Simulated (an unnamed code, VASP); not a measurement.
One calculation of KNa3Ge, two programs

INCAR

```
PREC = Accurate
ENCUT = 600
EDIFF = 1E-6
ISMEAR = 0
SIGMA = 0.1
LREAL = F
LASPH = T
NELM = 100
ALGO = Normal
ISIF = 3
LWAVE = F
LCHARG = F
GGA = PE
IBRION = 2
NSW = 100
EDIFFG = -0.01
```

File KPOINTS:

```
Automatic mesh
0
Gamma
  8 8 8
```

POSCAR

```
KNa3Ge
1.0
    5.7681555127      0.0000000000      0.0000000000
    0.0000000000      5.7681555127      0.0000000000
    0.0000000000      0.0000000000      5.7681555127
K Na Ge
1 3 1
Direct
    0.0000000000      0.0000000000      0.0000000000
    0.0000000000      0.5000000000      0.5000000000
    0.5000000000      0.0000000000      0.5000000000
    0.5000000000      0.5000000000      0.0000000000
    0.5000000000      0.5000000000      0.5000000000
```

Input for the unnamed code:

```yaml
crystal:
  lattice:
    - [5.7681555127, 0.0, 0.0]
    - [0.0, 5.7681555127, 0.0]
    - [0.0, 0.0, 5.7681555127]
  atoms:
    - { symbol: K, position: [0.0, 0.0, 0.0] }
    - { symbol: Na, position: [0.0, 0.5, 0.5] }
    - { symbol: Na, position: [0.5, 0.0, 0.5] }
    - { symbol: Na, position: [0.5, 0.5, 0.0] }
    - { symbol: Ge, position: [0.5, 0.5, 0.5] }
basis:
  ecutwfc: 420
kpoints:
  mp_grid: { grid: [8, 8, 8] }
hamiltonian:
  xc: pbe
scf:
  occupations: { method: gaussian, width: 0.1 }
output:
  forces: true
  stress: true
  eigenvalues: true
  write_density: true
  write_potential: true
  elf: true
  volumetric_format: npy
relax:
  adjacent_minimum: "off"
  f_tol: 0.01
  max_steps: 80
  cell: { stress_tol: 0.05 }
```

Alike in both runs: task relaxation of cell and atoms; functional PBE; k mesh 8 × 8 × 8; occupations gaussian, width 0.1 eV; no spin polarisation.

|  | VASP | unnamed code |
| --- | --- | --- |
| version | VASP 6.6.1 | unnamed code |
| potentials or method | VASP PAW PBE potentials, release 64 (K_sv, Na_pv, Ge_d) | scalar-relativistic, plane waves, PAW |
| plane-wave cutoff (eV) | 600 | 420 |
| valence electrons in the cell | 44 | 50 |

|  | VASP | unnamed code | unnamed code less VASP |
| --- | --- | --- | --- |
| gap on the k mesh at the Fermi level, each at its own relaxed structure (eV) | none | none | - |
| relaxed volume (Å³/atom) | 38.85 | 38.88 | +0.032 |
| relaxed length of the cell vector where the two differ most in proportion (Å) | 5.791 | 5.793 | +0.0016 |

A gap of «none» marks a metal or a gap that the smearing closes. VASP's potentials hold 44 valence electrons a cell and the unnamed code's 50, so a difference there can come from the potentials and not from the codes.

Run times:

|  | unnamed code | VASP |
| --- | --- | --- |
| wall time | 23 s | not given |
| run on | 1 thread | 1 core |
| processor | Intel Xeon 6975P-C (Granite Rapids) | Intel Xeon 6975P-C (Granite Rapids) |
| launch command | `dft run input.yaml --threads 1 --pin off --max-ram 2048MiB --backend cpu --events-out ev --progress --plain --runs-dir out` | `mpirun -np 1 vasp_std > vasp.out` |

Each time is that of a single run on a host shared with other jobs, which can slow it. The unnamed code's time covers its whole relaxation, of 4 steps. The unnamed code was a development build. These times show the scale of the cost.
